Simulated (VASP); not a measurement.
# Al16NO23 (a cell with a defect) in VASP: a series of runs, part 2 of 2

VASP 6.6.1. Earlier steps stand in the parts before.

### Step 3. Single point, PBE, collinear spin, ferromagnetic start

INCAR

```
SYSTEM = Al16NO23
  ALGO = Normal
  EDIFF = 1E-6
  ENCUT = 520
  GGA = PE
  GGA_COMPAT = .False.
  ISIF = 2
  ISMEAR = 0
  ISPIN = 2
  LASPH = .True.
  LCHARG = .True.
  LELF = .True.
  LORBIT = 11
  LREAL = Auto
  LVHAR = .True.
  LWAVE = .False.
  MAGMOM = 0 0 0 0 0 0 0 0 0 0 0 0 0 0 0 0 0 0 0 0 0 0 0 0.01 0.06 0.01 0.01 0 0.02 0 0 0.01 0 0 0 0 0.05 0 0 0.6
  NBANDS = 126
  NELM = 200
  NUPDOWN = 1.0
  PREC = Accurate
  SIGMA = 0.01
```

KPOINTS

```
Automatic mesh
0
Gamma
  1 1 1
  0.25 0.25 0.25
```

POSCAR

```
Al16NO23
1.0
    2.4039417622      1.3879164235      4.3742070937
   -4.8078835245      2.7758328471      8.7484141875
    0.0000000000     -5.5516656942      8.7484141875
Al O N
16 23 1
Direct
    0.6489517781      0.3240533156      0.3225349886
    0.8602018178      0.4219659725      0.4228776735
    0.1507740673      0.0735588509      0.0737117795
    0.3545682798      0.1748710212      0.1763622027
    0.6554654647      0.3212577021      0.8277911146
    0.8564420926      0.4278997439      0.9253923109
    0.1506550212      0.0727619049      0.5748665529
    0.3566644576      0.1760950040      0.6745362913
    0.6466139377      0.8219528585      0.3252575634
    0.8502757422      0.9285900404      0.4241812940
    0.1493659793      0.5739788052      0.0742540652
    0.3531601124      0.6763022522      0.1751591735
    0.6457611260      0.8254353076      0.8245271210
    0.8538532895      0.9257211241      0.9265037126
    0.1518370120      0.5785718061      0.5680680266
    0.3425809024      0.6743429874      0.6821979016
    0.4455872175      0.0267486303      0.3754397873
    0.9456951339      0.1253391249      0.2766615059
    0.0598935841      0.3740153959      0.2214214531
    0.7540167150      0.2215201226      0.0277006151
    0.2575054300      0.2748919077      0.4707862119
    0.5589091589      0.4718221165      0.1244588151
    0.4465676389      0.0285246914      0.8744504051
    0.9506242111      0.1231207858      0.7792429866
    0.0715097740      0.3757049673      0.7209048156
    0.7555918434      0.2193726055      0.5265882689
    0.2530788309      0.2777101236      0.9729925264
    0.4439313562      0.5275898280      0.3719556402
    0.9441724031      0.6243433659      0.2769905874
    0.0557455459      0.8747038111      0.2223308093
    0.7511801645      0.7223537846      0.0279185362
    0.2437686356      0.7811346400      0.4703689353
    0.5572968869      0.9715203244      0.1253539248
    0.4465017035      0.5279746472      0.8776744761
    0.9387150997      0.6277919108      0.7792470604
    0.0565503306      0.8751256278      0.7227447797
    0.7458588760      0.7178701938      0.5291866606
    0.2499714410      0.7785989593      0.9728555785
    0.5582414161      0.9705096721      0.6249032416
    0.5671458026      0.4683620842      0.6245211795
```

Potentials or basis: VASP PAW PBE potentials, release 64 (Al, O, N).

The run is started by

```
> cat potpaw_PBE.64/Al/POTCAR potpaw_PBE.64/O/POTCAR potpaw_PBE.64/N/POTCAR > POTCAR
> mpirun -np 1 vasp_std > vasp.out
```

OUTCAR:

```text
SYSTEM = Al16NO23
   EDIFF = 1E-6
   ENCUT = 520
   GGA = PE
   ISIF = 2
   ISMEAR = 0
   ISPIN = 2
   LASPH = .True.
   LORBIT = 11
   LREAL = Auto
   NELM = 200
   NUPDOWN = 1.0
   PREC = Accurate

 ion  position               nearest neighbor table
   1  0.649  0.324  0.323-  21 1.86  22 1.86  18 1.87  28 1.97  26 2.00  19 2.00   2 2.66   8 2.82
                            12 2.82   4 2.82   2 3.23  10 3.23   6 3.24
   2  0.860  0.422  0.423-  21 1.88  29 1.88  40 1.90  19 1.95  26 1.98  28 2.02   1 2.66  11 2.80
                             7 2.80  15 2.84   1 3.23   9 3.27   5 3.32
   3  0.151  0.074  0.074-  20 1.87  23 1.87  30 1.88  18 1.98  33 1.99  27 1.99   4 2.68  10 2.81
                            14 2.81   6 2.83  12 3.25   4 3.25   8 3.26
   4  0.355  0.175  0.176-  19 1.87  17 1.87  20 1.88  27 1.98  33 1.98  18 1.99   3 2.68   5 2.80
                             1 2.82   9 2.82   3 3.25   7 3.26  11 3.26
   5  0.655  0.321  0.828-  24 1.88  27 1.88  40 1.90  20 1.95  34 2.00  25 2.04   6 2.67   4 2.80
                             8 2.81  16 2.83  14 3.24   6 3.27   2 3.32
   6  0.856  0.428  0.925-  35 1.86  22 1.87  27 1.88  34 1.98  25 1.99  20 2.01   5 2.67  11 2.83
                             3 2.83  15 2.86   1 3.24  13 3.24   5 3.27
   7  0.151  0.073  0.575-  36 1.87  26 1.87  17 1.88  39 1.98  21 1.98  24 1.99   8 2.68   2 2.80
                            10 2.80  14 2.82   8 3.25   4 3.26  16 3.26
   8  0.357  0.176  0.675-  26 1.87  23 1.88  25 1.88  24 1.99  21 1.99  39 2.00   7 2.68  13 2.81
                             5 2.81   1 2.82   7 3.25   3 3.26  15 3.28
   9  0.647  0.822  0.325-  32 1.87  29 1.87  33 1.88  37 1.98  17 2.00  30 2.00  10 2.69   4 2.82
[... 37 lines left out ...]
  39  0.558  0.971  0.625-  13 1.87  10 1.87   7 1.98   8 2.00
  40  0.567  0.468  0.625-   2 1.90   5 1.90  16 2.02  15 2.04

  LATTYP: Found a base centered monoclinic cell.
 ALAT       =    14.1357249094
 B/A-ratio  =     0.6802457681
 C/A-ratio  =     0.3664920514
 COS(beta)  =    -0.1016821369

  Lattice vectors:

 A1 = (   7.2118252867,  -1.3879164236,  -4.3742070938)
 A2 = (   2.4039417622,   6.9395821177,  -4.3742070938)
 A3 = (   2.4039417622,   1.3879164235,   4.3742070937)

Analysis of symmetry for initial positions (statically):
=====================================================================
 Subroutine PRICEL returns:
 Original cell was already a primitive cell.

 Routine SETGRP: Setting up the symmetry group for a
 base centered monoclinic supercell.

 Subroutine GETGRP returns: Found  1 space group operations
 (whereof  1 operations were pure point group operations)
 out of a pool of  4 trial point group operations.

The static configuration has the point symmetry C_1 .

Analysis of symmetry for dynamics (positions and initial velocities):
=====================================================================
 Subroutine PRICEL returns:
 Original cell was already a primitive cell.

 Routine SETGRP: Setting up the symmetry group for a
 base centered monoclinic supercell.

 Subroutine GETGRP returns: Found  1 space group operations
 (whereof  1 operations were pure point group operations)
 out of a pool of  4 trial point group operations.

The dynamic configuration has the point symmetry C_1 .

Analysis of structural, dynamic, and magnetic symmetry:
=====================================================================
 Subroutine PRICEL returns:
 Original cell was already a primitive cell.

 Routine SETGRP: Setting up the symmetry group for a
 base centered monoclinic supercell.

 Subroutine GETGRP returns: Found  1 space group operations
 (whereof  1 operations were pure point group operations)
[... 172 lines left out ...]
   IMIX   =      4    mixing-type and parameters
     AMIX     =   0.40;   BMIX     =  1.00
     AMIX_MAG =   1.60;   BMIX_MAG =  1.00
  volume/ion in A,a.u.               =       8.76        59.09
  Fermi-wavevector in a.u.,A,eV,Ry     =   1.337478  2.527467 24.338749  1.788848
  Thomas-Fermi vector in A             =   2.466024
   LORBIT       =     11    0 simple, 1 ext, 2 COOP (PROOUT), +10 PAW based schemes
   GGA     = PE    functional components
   LHFCALC =     F    Hartree Fock is set to
   AEXX    =    0.0000 exact exchange contribution
   IVDW    =     0    specifies the selected vdW correction
   LEPSILON=     F    determine dielectric tensor
   LRPA    =     F    only Hartree local field effects (RPA)
 spin polarized calculation
 Gauss-broadening in eV      SIGMA  =   0.01
  energy-cutoff  :      520.00
  volume of cell :      350.27
 maximum number of plane-waves:      9444
 NGX is ok and might be reduce to    40
   NGX = 19   NGY = 39   NGZ = 39

 number of electron     191.0000012 magnetization       0.9999975

 Free energy of the ion-electron system (eV)
  ---------------------------------------------------
  ext. energy  EPLUGINS =         0.00000000
  ---------------------------------------------------
  free energy    TOTEN  =      -297.08135289 eV

  energy without entropy =     -297.08135289  energy(sigma->0) =     -297.08135289

 E-fermi :   6.2940     XC(G=0): -11.5454

 val. band max:        6.2416937475   @ k =   0.2500   0.2500   0.2500
 cond. band min:       7.4664322671   @ k =   0.2500   0.2500   0.2500
 fundamental gap:      1.2247385196
 Fermi energy:         6.1802207803

 spin component 1

 k-point     1 :       0.2500    0.2500    0.2500
  band No.  band energies     occupation
      1     -13.0021      1.00000
      2     -12.0388      1.00000
      3     -12.0249      1.00000
      4     -11.9794      1.00000
      5     -11.9701      1.00000
      6     -11.8741      1.00000
[... 99 lines left out ...]
    106      15.5705      0.00000
    107      15.7429      0.00000
 Fermi energy:         6.2939857925

 spin component 2

 k-point     1 :       0.2500    0.2500    0.2500
  band No.  band energies     occupation
      1     -12.9894      1.00000
      2     -12.0325      1.00000
      3     -12.0165      1.00000
      4     -11.9673      1.00000
      5     -11.9534      1.00000
      6     -11.8502      1.00000
[... 99 lines left out ...]
    106      15.5949      0.00000
    107      15.7552      0.00000
 [bands above 107 left out]

------------------------ aborting loop because EDIFF is reached ----------------------------------------

  FORCE on cell =-STRESS in cart. coord.  units (eV):
  Direction    XX          YY          ZZ          XY          YZ          ZX
  --------------------------------------------------------------------------------------
  -------------------------------------------------------------------------------------
  Total        4.0184320      2.4902268      2.6272639     -0.1308905     -2.8079775     -0.0110329
  in kB       18.3810099     11.3907322     12.0175638     -0.5987161    -12.8441793     -0.0504665
  external PRESSURE =      13.9297686 kB  Pullay stress =       0.0000000 kB

 VOLUME and BASIS-vectors are now :
 -----------------------------------------------------------------------------
  energy-cutoff  :      520.00
  volume of cell :      350.27
      direct lattice vectors                 reciprocal lattice vectors
     2.403941762  1.387916424  4.374207094     0.207991728  0.120084080  0.076204287
    -4.807883525  2.775832847  8.748414187    -0.103995864  0.060042040  0.038102144
     0.000000000 -5.551665694  8.748414187    -0.000000000 -0.120084080  0.038102144

 POSITION                                       TOTAL-FORCE (eV/Angst)
 -----------------------------------------------------------------------------------
      0.00203      0.00960      8.49527         0.002199      0.004008     -0.007511
      0.03911      0.01752     11.15374        -0.004625     -0.008846      0.014077
      0.00879      0.00423      1.94790        -0.001136      0.000943     -0.007883
      0.01160     -0.00158      4.62369        -0.002017      0.000654      0.008251
      0.03113     -2.79413     12.91950        -0.002242      0.002406     -0.014018
      0.00154     -2.76102     15.58541         0.001358     -0.002321      0.009506
[... 32 lines left out ...]
     -3.32412     -0.00049     16.39920         0.005310     -0.000112      0.000194
     -0.88844     -1.37989     12.04181         0.000785      0.002485      0.000186
 -----------------------------------------------------------------------------------
    total drift:                                0.004456     -0.005288     -0.001291

  FREE ENERGIE OF THE ION-ELECTRON SYSTEM (eV)
  ---------------------------------------------------
  free  energy   TOTEN  =      -297.0813528949 eV

  energy  without entropy=     -297.0813528949  energy(sigma->0) =     -297.08135289

 total charge

# of ion       s       p       d       tot
------------------------------------------
    1        0.308   0.391   0.000   0.699
    2        0.316   0.402   0.000   0.719
    3        0.306   0.387   0.000   0.694
    4        0.306   0.387   0.000   0.693
    5        0.317   0.399   0.000   0.716
    6        0.306   0.387   0.000   0.694
[... 32 lines left out ...]
   39        1.546   3.628   0.000   5.175
   40        1.259   2.503   0.000   3.762
--------------------------------------------------
tot         41.767  92.135   0.000 133.902

 magnetization (x)

# of ion       s       p       d       tot
------------------------------------------
    1        0.000   0.000   0.000   0.000
    2       -0.002  -0.002   0.000  -0.003
    3        0.000   0.000   0.000   0.000
    4        0.000   0.000   0.000   0.000
    5       -0.002  -0.000   0.000  -0.002
    6        0.000  -0.000   0.000  -0.000
[... 32 lines left out ...]
   39        0.000   0.002   0.000   0.002
   40        0.016   0.500   0.000   0.516
--------------------------------------------------
tot          0.020   0.679   0.000   0.699
```

It took 7.8 min on 1 thread of Oxide Virtual Turin-like, shared host; peak memory 0.72 GiB.

Results:

```
Free energy                                           : -297.0814 eV
Pressure                                              : 1.4 GPa
Largest force                                         : 0.017 eV/Å
Net moment                                            : 1.00 μB per cell
Site moments                                          : Al +0.00, -0.00 (each value once); O +0.00, +0.01, +0.06, +0.04 (each value once); N +0.52 μB
Valence electrons inside the program's atomic spheres : Al 0.70, 0.72, 0.69 (each value once); O 5.17, 5.18, 5.15 (each value once); N 3.76
```

Forces on the atoms (eV/Å):
```
Al   0.002  0.004 -0.008
Al  -0.005 -0.009  0.014
Al  -0.001  0.001 -0.008
Al  -0.002  0.001  0.008
Al  -0.002  0.002 -0.014
Al   0.001 -0.002  0.010
Al  -0.003  0.001 -0.010
Al  -0.001 -0.003  0.008
Al  -0.002  0.002 -0.009
Al   0.001 -0.005  0.008
Al  -0.004 -0.001 -0.009
Al   0.000  0.005  0.005
Al   0.001 -0.003 -0.010
Al   0.002 -0.001  0.011
Al  -0.001 -0.005  0.000
Al   0.006  0.005  0.000
O   -0.001 -0.001  0.000
O    0.000 -0.003 -0.001
O    0.005  0.001 -0.001
O    0.006 -0.001  0.003
O   -0.001  0.002  0.000
O    0.003  0.001  0.001
O   -0.001  0.001  0.000
O    0.002 -0.001  0.003
O    0.001  0.001 -0.005
O    0.002 -0.001 -0.002
O   -0.001  0.004  0.001
O   -0.002 -0.002  0.000
O   -0.001 -0.002 -0.001
O    0.001  0.003  0.000
O    0.000 -0.002  0.002
O    0.000  0.004 -0.001
O    0.000  0.001  0.002
O   -0.001  0.000  0.001
O   -0.001 -0.002  0.000
O   -0.001  0.003  0.002
O   -0.004 -0.002  0.001
O   -0.001  0.002 -0.001
O    0.005  0.000  0.000
N    0.001  0.002  0.000
```

Stress tensor (GPa, compression positive):
```
 1.84 -0.06 -0.01
-0.06  1.14 -1.28
-0.01 -1.28  1.20
```

Caveat: the k points lie up to 1.22 Å⁻¹ apart, too coarse for converged energies, forces and pressures; the total moment is fixed, so each spin has its own Fermi level and the state may be an excited one.

### Step 4. Single point, r2SCAN, collinear spin, ferromagnetic start

POSCAR is that of step 3.

INCAR.step1

```
  PREC = Accurate
  ENCUT = 580
  ISMEAR = -1
  SIGMA = 0.01
  LREAL = Auto
  LASPH = T
  NELM = 200
  ISPIN = 2
  MAGMOM = 0 0 0 0 0 0 0 0 0 0 0 0 0 0 0 0 0 0 0 0 0 0 0 0.01 0.06 0.01 0.01 0 0.01 0 0 0.01 0 0 0 0 0.04 0 0 0.65
  NUPDOWN = 1.0
  NBANDS = 126
  GGA = PE
  ALGO = Normal
  EDIFF = 1E-5
  LWAVE = T
  LCHARG = F
  GGA_COMPAT = F
```

INCAR.step2

```
  PREC = Accurate
  ENCUT = 580
  EDIFF = 1E-6
  ISMEAR = -1
  SIGMA = 0.01
  LREAL = Auto
  LASPH = T
  NELM = 200
  ALGO = Normal
  ISIF = 2
  LWAVE = F
  LCHARG = F
  ISPIN = 2
  MAGMOM = 0 0 0 0 0 0 0 0 0 0 0 0 0 0 0 0 0 0 0 0 0 0 0 0.01 0.06 0.01 0.01 0 0.01 0 0 0.01 0 0 0 0 0.04 0 0 0.65
  LORBIT = 11
  NUPDOWN = 1.0
  METAGGA = R2SCAN
  LMIXTAU = T
  NBANDS = 126
  ISTART = 1
  GGA_COMPAT = F
```

KPOINTS is that of step 3.

The run is started by

```
> cat potpaw_PBE.64/Al/POTCAR potpaw_PBE.64/O/POTCAR potpaw_PBE.64/N/POTCAR > POTCAR
> cp INCAR.step1 INCAR
> mpirun -np 1 vasp_std > vasp.out
> cp INCAR.step2 INCAR
> mpirun -np 1 vasp_std > vasp.out
```

It took 33 min on 1 thread of Oxide Virtual Turin-like, shared host; peak memory 0.99 GiB.

Results (log left out):

```yaml
Free_energy: -382.5090 eV
Pressure: -6.5 GPa
Largest_force: 0.205 eV/Å
Net_moment: 1.00 μB per cell
Site_moments: Al -0.00, -0.01, +0.00 (each value once); O +0.00, -0.00, +0.01, +0.05, +0.04 (each value once); N +0.56 μB
Valence_electrons_inside_the_program's_atomic_spheres: Al 0.69, 0.71, 0.68 (each value once); O 5.21, 5.20, 5.18 (each value once); N 3.79
```

Forces in eV/Å, atoms in the order of the input:
```
Al   0.014  0.001  0.034
Al   0.094  0.110 -0.139
Al  -0.002 -0.005  0.043
Al   0.000 -0.005 -0.044
Al   0.105 -0.104  0.141
Al  -0.004 -0.007 -0.056
Al   0.015  0.004  0.030
Al   0.004 -0.012 -0.036
Al  -0.015  0.009  0.060
Al   0.003 -0.012 -0.051
Al  -0.006 -0.001  0.051
Al  -0.007  0.014 -0.047
Al  -0.005  0.000  0.035
Al   0.004  0.001 -0.034
Al  -0.131  0.014 -0.046
Al  -0.109  0.001  0.050
O    0.027  0.010  0.013
O    0.009  0.018  0.000
O   -0.023 -0.038  0.011
O   -0.017  0.036 -0.014
O   -0.010 -0.023  0.002
O   -0.031 -0.002  0.002
O    0.038 -0.003 -0.003
O   -0.005  0.028  0.003
O   -0.027 -0.026 -0.019
O   -0.036  0.033  0.019
O    0.018  0.009  0.009
O    0.032 -0.009  0.016
O    0.029 -0.004 -0.006
O   -0.008 -0.018  0.003
O   -0.015  0.022 -0.001
O    0.036 -0.036 -0.029
O   -0.034  0.003 -0.004
O    0.026  0.007 -0.019
O    0.043  0.033  0.030
O   -0.010 -0.034 -0.003
O   -0.004  0.025 -0.004
O    0.024 -0.024  0.000
O   -0.043  0.004  0.007
N    0.020 -0.016 -0.001
```

Stress tensor (GPa, compression positive):
```
-6.09 -0.06  0.01
-0.06 -6.96 -1.43
 0.01 -1.43 -6.30
```

Caveat: the k points lie up to 1.22 Å⁻¹ apart, too coarse for converged energies, forces and pressures; the PAW data sets were made with another functional, which shifts forces and pressure a little; the total moment is fixed, so each spin has its own Fermi level and the state may be an excited one.

### Step 5. Overview

| level | potentials or basis | cutoff (eV) | smearing | pressure (GPa) | moment (μB) | largest force (eV/Å) |
| --- | --- | --- | --- | --- | --- | --- |
| LDA | VASP PAW LDA potentials, release 64 (Al, O, N) | 520 | fermi-dirac 0.01 eV | -9.8 | 1.00 | 0.12 |
| PBE | VASP PAW PBE potentials, release 64 (Al, O, N) | 520 | gaussian 0.01 eV | 1.4 | 1.00 | 0.02 |
| r2SCAN | VASP PAW PBE potentials, release 64 (Al, O, N) | 580 | fermi-dirac 0.01 eV | -6.5 | 1.00 | 0.20 |

Alike in all rows: task single point; spin collinear, ferromagnetic start; fixed moment (μB) 1.0; cell as given; k mesh 1 × 1 × 1, shifted.

Caveats: all runs use coarse meshes; the total moment is fixed, so each spin has its own Fermi level and the state may be an excited one; the PAW data sets were made with another functional, which shifts forces and pressure a little (at least some runs).

Total energies depend on the potentials used, so only differences within one code and one set of settings carry meaning.
